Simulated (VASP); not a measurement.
Here is a VASP 6.6.1 calculation.

File INCAR:

```
PREC     = Accurate       # precision mode
ENCUT    = 520            # plane-wave cutoff, eV
EDIFF    = 1E-7           # SCF threshold, eV
ISMEAR   = -1             # smearing method
SIGMA    = 0.143          # smearing width, eV
LREAL    = Auto         
LASPH    = True           # aspherical terms in the spheres
NELM     = 60             # most SCF steps
ALGO     = Normal         # electronic algorithm
ISIF     = 2              # what is computed and relaxed
LWAVE    = False          # write WAVECAR
LCHARG   = True           # write CHGCAR
GGA      = PE             # functional
LELF     = True           # ELF
LVHAR    = True         
NBANDS   = 82             # bands
```

The input KPOINTS:

```
regular mesh
0
Gamma
  4 4 4
```

Contents of POSCAR:

```
TiSi3Ni3Sn
1.0
    6.2479670000     -0.0655450000      0.0346490000
   -0.0655450000      6.3227860000     -0.0372930000
    0.0346490000     -0.0372930000      6.4352010000
Si Ni Sn Ti
6 6 2 2
Direct
    0.5744908731      0.8701925227      0.3812612144
    0.3350542718      0.7915103181      0.6933410194
    0.8214076984      0.3174659757      0.9250876803
    0.9840139673      0.1799564800      0.6006327606
    0.2681418383      0.1545244353      0.3365731785
    0.1440127904      0.8448388072      0.0543756418
    0.9908308285      0.5820813036      0.7920355694
    0.5439291243      0.1760259946      0.1207122768
    0.4068628628      0.4965549079      0.4096244390
    0.8875125547      0.1042569393      0.2255550061
    0.0954357961      0.8370005649      0.4238294828
    0.1972223863      0.1620198611      0.8760518324
    0.8388358123      0.5273964991      0.3731859912
    0.3848364669      0.5108347953      0.9505994372
    0.7215678755      0.8061602003      0.9747438395
    0.5537139135      0.1546527563      0.6435469050
```

Potentials or basis: VASP PAW PBE potentials, release 64 (Si, Ni, Sn_d, Ti_sv).

The run is started by

```bash
$ cat potpaw_PBE.64/Si/POTCAR potpaw_PBE.64/Ni/POTCAR potpaw_PBE.64/Sn_d/POTCAR potpaw_PBE.64/Ti_sv/POTCAR > POTCAR
$ mpirun -np 1 vasp_std > vasp.out
```

(1) Estimate the largest force.

(2) Predict the pressure.

(3) What does it give for the band gap on the k mesh?

Results:

(1) 2.039 eV/Å.

(2) -3.5 GPa.

(3) zero (bands 68 and 69 overlap by 0.47 eV).

Caveat: the atoms stand as in a frame of molecular dynamics; spin-orbit coupling is left out, which moves the levels of the heavy elements.

The PBE single point behind this (16 atoms in its input) needed 15 min on one MPI rank of Intel Xeon 6975P-C (Granite Rapids). The host was shared with other jobs, which can slow a run.
